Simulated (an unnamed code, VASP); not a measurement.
# BeS in VASP and in the unnamed code

```
Be S
1.0
     3.30024   -0.05082    0.00000
    -1.69413    2.88350    0.00000
     0.00000    0.00000    5.25522
Be S
2 2
Direct
  0.00000 0.00000 0.00000
  0.00000 0.00000 0.50000
  0.33810 0.66663 0.25000
  0.66190 0.33337 0.75000
```

Change from the starting cell: shear_xy strain -3.1%.

Alike in both runs: task single point; functional PBE; k mesh 12 × 12 × 6; occupations fermi-dirac, width 0.02 eV; no spin polarisation.

```csv
,VASP,unnamed code
version,VASP 6.6.1,unnamed code
potentials or method,"VASP PAW PBE potentials, release 64 (Be, S)","plane waves, PAW"
plane-wave cutoff (eV),520,420
valence electrons in the cell,16,16
```

```csv
,VASP,unnamed code,unnamed code less VASP
gap on the k mesh at the Fermi level (eV),1.50,1.49,-0.008
pressure (GPa),-0.1,0.0,+0.07
"traceless stress, the component that is largest in VASP (GPa)",1.41,1.41,-0.005
rms of the force components (eV/Å),0.006,0.006,-0.0002
```

Atom by atom the forces differ by 0.000 eV/Å (rms over components).

Run times:

- unnamed code: 6.3 s of wall time on 4 threads of an Arm Neoverse N1, started by `dft run input.yaml --threads 4 --pin off --max-ram 3686MiB --backend cpu --events-out ev --progress --plain --runs-dir out`.

Each run was timed once on a host shared with other jobs, which can slow it. A time includes anything else that the run computed. The unnamed code was a development build. These times show the scale of the cost.
